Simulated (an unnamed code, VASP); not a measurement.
## Two plane-wave programs on Cd2SO

```
O Cd S
1.0
     3.87938    0.00000    0.00000
     0.00000    3.87938    0.00000
     0.00000    0.00000    5.23462
O Cd S
1 2 1
Direct
  0.00000 0.00000 0.00000
  0.00000 0.50000 0.79685
  0.50000 0.00000 0.20315
  0.50000 0.50000 0.50000
```

Alike in both runs: task single point; functional r2SCAN; k mesh 6 × 6 × 4; occupations fermi-dirac, width 0.02 eV; no spin polarisation.

|  | VASP | unnamed code |
| --- | --- | --- |
| version | VASP 6.6.1 | unnamed code |
| potentials or method | VASP PAW PBE potentials, release 64 (O, Cd_sv_GW, S) | plane waves, PAW |
| plane-wave cutoff (eV) | 770 | 500 |
| valence electrons in the cell | 52 | 52 |

|  | VASP | unnamed code | unnamed code less VASP |
| --- | --- | --- | --- |
| pressure (GPa) | 2.3 | 2.6 | +0.29 |
| rms of the force components (eV/Å) | 0.006 | 0.010 | +0.0035 |

VASP's potentials were made for PBE, not for r2SCAN. With one functional, cell and mesh, what is left measures potentials, basis and numerics.

How long it took:

|  | VASP | unnamed code |
| --- | --- | --- |
| wall time | not given | 8.2 s |
| run on | 1 core | 2 threads |
| processor | Intel Xeon 6975P-C (Granite Rapids) | Arm Neoverse V1 |
| launch command | `mpirun -np 1 vasp_std > vasp.out` | `dft run input.yaml --threads 2 --pin off --max-ram 2764MiB --backend cpu --events-out ev --progress --plain --runs-dir out` |

Each time is that of a single run on a host shared with other jobs, which can slow it. A time includes anything else that the run computed. The unnamed code was a development build.
